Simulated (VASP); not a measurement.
# Al in VASP: single point with LDA

Aim: the single point of Al with LDA.

Program: VASP 6.6.1. These are calculated values, not measurements. Logs are shortened: lines on timing, memory, paths and dates and some standing lists are left out, and cuts for length are marked.

**1. The cell of the first run**

The cell holds a slab with vacuum, 16 atoms: a = 8.100 Å, b = 5.728 Å, c = 17.296 Å, α = 90.00°, β = 90.00°, γ = 90.00°.

**2. Single point, LDA**

Contents of INCAR:

```
SYSTEM = Al
PREC = Accurate
ENCUT = 400
EDIFF = 1E-6
ISMEAR = -1
SIGMA = 0.05
LREAL = .FALSE.
LASPH = .TRUE.
NELM = 120
ALGO = Normal
ISIF = 2
LWAVE = .FALSE.
LCHARG = .FALSE.
NBANDS = 38
GGA_COMPAT = .FALSE.
NELMDL = -8
```

Contents of KPOINTS:

```
Automatic mesh
0
G
  2 2 1
  0 0 0
```

Contents of POSCAR:

```
Al
1.0
    8.1000000000      0.0000000000      0.0000000000
    0.0000000000      5.7275650000      0.0000000000
    0.0000000000      0.0000000000     17.2956740000
Al
16
Direct
    0.2500000000      0.2500000000      0.0578179000
    0.7500000000      0.2500000000      0.0578179000
    0.2500000000      0.7500000000      0.0578179000
    0.7500000000      0.7500000000      0.0578179000
    0.0000000000      0.0000000000      0.1252315422
    0.5000000000      0.0000000000      0.1252315422
    0.0000000000      0.5000000000      0.1252315422
    0.5000000000      0.5000000000      0.1252315422
    0.2500000000      0.2500000000      0.2126438865
    0.7500000000      0.2500000000      0.2126438865
    0.2500000000      0.7500000000      0.2126438865
    0.7500000000      0.7500000000      0.2126438865
    0.0000000000      0.0000000000      0.2801333741
    0.5000000000      0.0000000000      0.2801333741
    0.0000000000      0.5000000000      0.2801333741
    0.5000000000      0.5000000000      0.2801333741
```

Potentials or basis: VASP PAW LDA potentials, release 64 (Al).

Command:

```
$ cat potpaw_LDA.64/Al/POTCAR > POTCAR
$ mpirun -np 1 vasp_std > vasp.out
```

OUTCAR:

```text
SYSTEM = Al
   PREC = Accurate
   ENCUT = 400
   EDIFF = 1E-6
   ISMEAR = -1
   LREAL = .FALSE.
   LASPH = .TRUE.
   NELM = 120
   ISIF = 2
   NELMDL = -8

 ion  position               nearest neighbor table
   1  0.250  0.250  0.058-   9 2.68   6 2.74   7 2.74   8 2.74   5 2.74   3 2.86   3 2.86
   2  0.750  0.250  0.058-  10 2.68   6 2.74   7 2.74   8 2.74   5 2.74   4 2.86   4 2.86
   3  0.250  0.750  0.058-  11 2.68   6 2.74   7 2.74   8 2.74   5 2.74   1 2.86   1 2.86
   4  0.750  0.750  0.058-  12 2.68   6 2.74   7 2.74   8 2.74   5 2.74   2 2.86   2 2.86
   5  0.000  0.000  0.125-  13 2.68   2 2.74   3 2.74   4 2.74   1 2.74   7 2.86   7 2.86  11 2.90
                            12 2.90   9 2.90  10 2.90
   6  0.500  0.000  0.125-  14 2.68   2 2.74   3 2.74   4 2.74   1 2.74   8 2.86   8 2.86  11 2.90
                            12 2.90   9 2.90  10 2.90
   7  0.000  0.500  0.125-  15 2.68   2 2.74   3 2.74   4 2.74   1 2.74   5 2.86   5 2.86  11 2.90
                            12 2.90   9 2.90  10 2.90
   8  0.500  0.500  0.125-  16 2.68   2 2.74   3 2.74   4 2.74   1 2.74   6 2.86   6 2.86  11 2.90
                            12 2.90   9 2.90  10 2.90
   9  0.250  0.250  0.213-   1 2.68  13 2.74  14 2.74  15 2.74  16 2.74  11 2.86  11 2.86   7 2.90
                             8 2.90   5 2.90   6 2.90
  10  0.750  0.250  0.213-   2 2.68  13 2.74  14 2.74  15 2.74  16 2.74  12 2.86  12 2.86   7 2.90
                             8 2.90   5 2.90   6 2.90
  11  0.250  0.750  0.213-   3 2.68  13 2.74  14 2.74  15 2.74  16 2.74   9 2.86   9 2.86   7 2.90
                             8 2.90   5 2.90   6 2.90
  12  0.750  0.750  0.213-   4 2.68  13 2.74  14 2.74  15 2.74  16 2.74  10 2.86  10 2.86   7 2.90
                             8 2.90   5 2.90   6 2.90
  13  0.000  0.000  0.280-   5 2.68   9 2.74  10 2.74  11 2.74  12 2.74  15 2.86  15 2.86
  14  0.500  0.000  0.280-   6 2.68   9 2.74  10 2.74  11 2.74  12 2.74  16 2.86  16 2.86
  15  0.000  0.500  0.280-   7 2.68   9 2.74  10 2.74  11 2.74  12 2.74  13 2.86  13 2.86
  16  0.500  0.500  0.280-   8 2.68   9 2.74  10 2.74  11 2.74  12 2.74  14 2.86  14 2.86

  LATTYP: Found a simple orthorhombic cell.
 ALAT       =     5.7275650000
 B/A-ratio  =     1.4142135445
 C/A-ratio  =     3.0197254854

  Lattice vectors:

 A1 = (   0.0000000000,  -5.7275650000,   0.0000000000)
 A2 = (   8.1000000000,   0.0000000000,   0.0000000000)
 A3 = (   0.0000000000,   0.0000000000,  17.2956740000)

Analysis of symmetry for initial positions (statically):
=====================================================================
 Subroutine PRICEL returns following result:

  LATTYP: Found a simple orthorhombic cell.
 ALAT       =     2.8637825000
 B/A-ratio  =     1.4142135445
 C/A-ratio  =     6.0394509709

  Lattice vectors:

 A1 = (   0.0000000000,  -2.8637825000,   0.0000000000)
 A2 = (   4.0500000000,   0.0000000000,   0.0000000000)
 A3 = (   0.0000000000,   0.0000000000,  17.2956740000)

   4 primitive cells build up your supercell.

 Routine SETGRP: Setting up the symmetry group for a
 simple orthorhombic supercell.

 Subroutine GETGRP returns: Found  4 space group operations
 (whereof  4 operations were pure point group operations)
 out of a pool of  8 trial point group operations.

The static configuration has the point symmetry C_2v.

Analysis of symmetry for dynamics (positions and initial velocities):
=====================================================================
 Subroutine PRICEL returns following result:

  LATTYP: Found a simple orthorhombic cell.
 ALAT       =     2.8637825000
 B/A-ratio  =     1.4142135445
 C/A-ratio  =     6.0394509709

  Lattice vectors:

 A1 = (   0.0000000000,  -2.8637825000,   0.0000000000)
 A2 = (   4.0500000000,   0.0000000000,   0.0000000000)
 A3 = (   0.0000000000,   0.0000000000,  17.2956740000)

   4 primitive cells build up your supercell.

 Routine SETGRP: Setting up the symmetry group for a
 simple orthorhombic supercell.

 Subroutine GETGRP returns: Found  4 space group operations
 (whereof  4 operations were pure point group operations)
 out of a pool of  8 trial point group operations.

The dynamic configuration has the point symmetry C_2v.

 Subroutine INISYM returns: Found  4 space group operations
 (whereof  4 operations are pure point group operations),
 and found     4 'primitive' translations

----------------------------------------------------------------------------------------

                                     Primitive cell

  volume of cell :     200.6007

  direct lattice vectors                    reciprocal lattice vectors
     0.000000000 -2.863782500  0.000000000     0.000000000 -0.349188530  0.000000000
     4.050000000  0.000000000  0.000000000     0.246913580  0.000000000  0.000000000
     0.000000000  0.000000000 17.295674000     0.000000000  0.000000000  0.057817926

  length of vectors
     2.863782500  4.050000000 17.295674000     0.349188530  0.246913580  0.057817926

  position of ions in fractional coordinates (direct lattice)
     0.500000000  0.500000000  0.057817900
     0.000000000  0.000000000  0.125231542
     0.500000000  0.500000000  0.212643886
     0.000000000  0.000000000  0.280133374

  ion indices of the primitive-cell ions
   primitive index   ion index
                 1           1
                 2           5
                 3           9
                 4          13

----------------------------------------------------------------------------------------

 KPOINTS: Automatic mesh

Automatic generation of k-mesh.
 Grid dimensions read from file:
 generate k-points for:    2    2    1

 Generating k-lattice:

  Cartesian coordinates                     Fractional coordinates (reciprocal lattice)
     0.061728395  0.000000000  0.000000000     0.500000000  0.000000000  0.000000000
     0.000000000  0.087297132  0.000000000     0.000000000  0.500000000  0.000000000
     0.000000000  0.000000000  0.057817926     0.000000000  0.000000000  1.000000000

  Length of vectors
     0.061728395  0.087297132  0.057817926

  Shift w.r.t. Gamma in fractional coordinates (k-lattice)
     0.000000000  0.000000000  0.000000000

 Subroutine IBZKPT returns following result:
 ===========================================

 Found      4 irreducible k-points:

 Following reciprocal coordinates:
            Coordinates               Weight
  0.000000  0.000000  0.000000      1.000000
  0.500000  0.000000  0.000000      1.000000
  0.000000  0.500000  0.000000      1.000000
  0.500000  0.500000  0.000000      1.000000
   k-points           NKPTS =      4   k-points in BZ     NKDIM =      4   number of bands    NBANDS=     38
   number of dos      NEDOS =    301   number of ions     NIONS =     16
   total plane-waves  NPLWV = 259200
   dimension x,y,z NGX =    54 NGY =   40 NGZ =  120
   dimension x,y,z NGXF=   108 NGYF=   80 NGZF=  240
   ions per type =              16
   NGX,Y,Z   is equivalent  to a cutoff of  11.08, 11.61, 11.53 a.u.
   NGXF,Y,Z  is equivalent  to a cutoff of  22.17, 23.22, 23.07 a.u.
 SYSTEM =  Al
   PREC   = accura    normal or accurate (medium, high low for compatibility)
   ISTART =      0    job   : 0-new  1-cont  2-samecut
   ICHARG =      2    charge: 1-file 2-atom 10-const
   ISPIN  =      1    spin polarized calculation?
   LNONCOLLINEAR =      F non collinear calculations
   LSORBIT =      F    spin-orbit coupling
   LASPH  =      T    aspherical Exc in radial PAW
   ENCUT  =  400.0 eV  29.40 Ry    5.42 a.u.  13.21  9.34 28.20*2*pi/ulx,y,z
   NELM   =    120;   NELMIN=  2; NELMDL= -8     # of ELM steps
   EDIFF  = 0.1E-05   stopping-criterion for ELM
   LREAL  =      F    real-space projection
   EDIFFG = 0.1E-04   stopping-criterion for IOM
   NSW    =      0    number of steps for IOM
   IBRION =     -1    ionic relax: 0-MD 1-quasi-New 2-CG
   NFREE  =      0    steps in history (QN), initial steepest desc. (CG)
   ISIF   =      2    stress and relaxation
   ISYM   =      2    0-nonsym 1-usesym 2-fastsym
   POTIM  = 0.5000    time-step for ionic-motion
   TEBEG  =    0.0;   TEEND  =   0.0 temperature during run
   PSTRESS=    0.0 pullay stress
   NELECT =      48.0000    total number of electrons
   NUPDOWN=      -1.0000    fix difference up-down
   EMIN   =  10.00;   EMAX   =-10.00  energy-range for DOS
   EFERMI =   0.00;   METHOD = LEGACY
   ISMEAR =    -1;   SIGMA  =   0.05  broadening in eV -4-tet -1-fermi 0-gaus
   EFERMI_NEDOS =   21; number of points for ismear=-14 and -15
   IALGO  =     38    algorithm
   IMIX   =      4    mixing-type and parameters
     AMIX     =   0.40;   BMIX     =  1.00
     AMIX_MAG =   1.60;   BMIX_MAG =  1.00
  volume/ion in A,a.u.               =      50.15       338.43
  Fermi-wavevector in a.u.,A,eV,Ry     =   0.640262  1.209920  5.577510  0.409935
  Thomas-Fermi vector in A             =   1.706211
   LORBIT       =      0    0 simple, 1 ext, 2 COOP (PROOUT), +10 PAW based schemes
   GGA     = CA    functional components
   LHFCALC =     F    Hartree Fock is set to
   AEXX    =    0.0000 exact exchange contribution
   IVDW    =     0    specifies the selected vdW correction
   LEPSILON=     F    determine dielectric tensor
   LRPA    =     F    only Hartree local field effects (RPA)
 non-spin polarized calculation
  energy-cutoff  :      400.00
  volume of cell :      802.40
 maximum number of plane-waves:     14606
 NGX is ok and might be reduce to    54

 number of electron      48.0000001 magnetization

 Free energy of the ion-electron system (eV)
  ---------------------------------------------------
  ext. energy  EPLUGINS =         0.00000000
  ---------------------------------------------------
  free energy    TOTEN  =       -60.34785523 eV

  energy without entropy =      -60.28560714  energy(sigma->0) =      -60.31673118

 E-fermi :  -0.0816     XC(G=0):  -4.5106

 val. band max:       -0.1813749610   @ k =   0.0000   0.0000   0.0000
 cond. band min:      -0.0736087991   @ k =   0.0000   0.0000   0.0000
 fundamental gap:      0.1077661619
 Fermi energy:        -0.0815686862

 k-point     1 :       0.0000    0.0000    0.0000
  band No.  band energies     occupation
      1     -10.5909      2.00000
      2      -8.3991      2.00000
      3      -8.3979      2.00000
      4      -8.0289      2.00000
      5      -6.1941      2.00000
      6      -6.1935      2.00000
[... 28 lines left out ...]
     35       2.2431      0.00000
     36       2.2435      0.00000

 k-point     2 :       0.5000    0.0000    0.0000
  band No.  band energies     occupation
      1     -10.0357      2.00000
      2     -10.0357      2.00000
      3      -7.5150      2.00000
      4      -7.5150      2.00000
      5      -5.6574      2.00000
      6      -5.6574      2.00000
[... 28 lines left out ...]
     35       2.3642      0.00000
     36       2.3642      0.00000

 k-point     3 :       0.0000    0.5000    0.0000
  band No.  band energies     occupation
      1      -9.4759      2.00000
      2      -9.4759      2.00000
      3      -7.3030      2.00000
      4      -7.3030      2.00000
      5      -7.3018      2.00000
      6      -7.3018      2.00000
[... 28 lines left out ...]
     35       2.3815      0.00000
     36       2.3815      0.00000

 k-point     4 :       0.5000    0.5000    0.0000
  band No.  band energies     occupation
      1      -8.9254      2.00000
      2      -8.9254      2.00000
      3      -8.9254      2.00000
      4      -8.9254      2.00000
      5      -6.4166      2.00000
      6      -6.4166      2.00000
[... 28 lines left out ...]
     35       2.3336      0.00000
     36       2.3336      0.00000
 [bands above 36 left out]

------------------------ aborting loop because EDIFF is reached ----------------------------------------

  FORCE on cell =-STRESS in cart. coord.  units (eV):
  Direction    XX          YY          ZZ          XY          YZ          ZX
  --------------------------------------------------------------------------------------
  -------------------------------------------------------------------------------------
  Total       -1.8467933    -13.4665624      0.2140199      0.0000000      0.0000000      0.0000000
  in kB       -3.6875366    -26.8890089      0.4273386      0.0000000      0.0000000      0.0000000
  external PRESSURE =     -10.0497357 kB  Pullay stress =       0.0000000 kB

 VOLUME and BASIS-vectors are now :
 -----------------------------------------------------------------------------
  energy-cutoff  :      400.00
  volume of cell :      802.40
      direct lattice vectors                 reciprocal lattice vectors
     8.100000000  0.000000000  0.000000000     0.123456790  0.000000000  0.000000000
     0.000000000  5.727565000  0.000000000     0.000000000  0.174594265  0.000000000
     0.000000000  0.000000000 17.295674000     0.000000000  0.000000000  0.057817926

 POSITION                                       TOTAL-FORCE (eV/Angst)
 -----------------------------------------------------------------------------------
      2.02500      1.43189      1.00000         0.000000      0.000000      0.003933
      6.07500      1.43189      1.00000         0.000000      0.000000      0.003933
      2.02500      4.29567      1.00000         0.000000      0.000000      0.003933
      6.07500      4.29567      1.00000        -0.000000     -0.000000      0.003933
      0.00000      0.00000      2.16596         0.000000      0.000000     -0.053321
      4.05000      0.00000      2.16596         0.000000      0.000000     -0.053321
[... 8 lines left out ...]
      0.00000      2.86378      4.84510         0.000000      0.000000     -0.008637
      4.05000      2.86378      4.84510        -0.000000     -0.000000     -0.008637
 -----------------------------------------------------------------------------------
    total drift:                               -0.000000      0.000000      0.000063

  FREE ENERGIE OF THE ION-ELECTRON SYSTEM (eV)
  ---------------------------------------------------
  free  energy   TOTEN  =       -60.3478552296 eV

  energy  without entropy=      -60.2856071376  energy(sigma->0) =      -60.31673118
```

It took 4.6 min on 1 thread of Intel Xeon (Emerald Rapids), shared host; peak memory 0.41 GiB.

Results:

```yaml
Free_energy: -60.3479 eV
Largest_force: 0.058 eV/Å
Band_gap_on_the_k_mesh: zero (bands 24 and 25 overlap by 0.22 eV)
```

Forces on the atoms (eV/Å):
```
Al   0.000  0.000  0.004
Al   0.000  0.000  0.004
Al   0.000  0.000  0.004
Al   0.000  0.000  0.004
Al   0.000  0.000 -0.053
Al   0.000  0.000 -0.053
Al   0.000  0.000 -0.053
Al   0.000  0.000 -0.053
Al   0.000  0.000  0.058
Al   0.000  0.000  0.058
Al   0.000  0.000  0.058
Al   0.000  0.000  0.058
Al   0.000  0.000 -0.009
Al   0.000  0.000 -0.009
Al   0.000  0.000 -0.009
Al   0.000  0.000 -0.009
```

Levels at points of the mesh, in eV from the Fermi level:
```
           k point  band 22  band 23  band 24  band 25  band 26  band 27
(0.00, 0.00, 0.00)    -0.96    -0.96    -0.92    -0.10     0.01     0.01
(0.50, 0.00, 0.00)    -1.26    -0.90    -0.90     0.39     0.39     0.39
(0.00, 0.50, 0.00)    -0.97     0.12     0.12     0.23     0.23     0.92
(0.50, 0.50, 0.00)    -0.45    -0.45    -0.45     0.38     0.38     0.38
```

Caveat: the k points lie up to 0.55 Å⁻¹ apart; there is no dipole correction, which matters where the two faces differ.

The gap in the log of VASP goes by the Fermi energy; the results here count the filled bands.